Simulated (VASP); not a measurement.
## K: single point with PBE

K:

```
K
1.0
     0.00000    3.39187    3.39187
     3.39187    0.00000    3.39187
     3.39187    3.39187    0.00000
K
1
Direct
  0.00000 0.00000 0.00000
```

This isn't the form of K at room conditions, which is bcc.

```yaml
Program: VASP 6.6.1
Task: single point
Functional: PBE
Potentials_or_basis: VASP PAW PBE potentials, release 64 (K_sv)
Cutoff: 400 eV
k_mesh: 10 × 10 × 10
Occupations: gaussian, width 0.05 eV
Spin: no spin polarisation
Dipole_correction: no
k_mesh_for_the_DOS: 15 × 15 × 15
Occupations_for_the_DOS: tetrahedron
Further_INCAR_settings: ALGO = Normal; EDIFF = 1e-06; NBANDS = 10
```

The valence electrons inside the program's atomic spheres are K 7.54.

Levels at points of the mesh, in eV from the Fermi level:
```csv
k point,band 3,band 4,band 5,band 6,band 7,band 8
"(0.00, 0.00, 0.00)",-15.64,-15.64,-2.10,4.13,4.13,4.13
```

Wall time 32 s on 1 thread of Intel(R) Xeon(R) Platinum 8259CL CPU @ 2.50GHz (Skylake/Cascade Lake), on a shared host, peak memory 0.2 GiB.
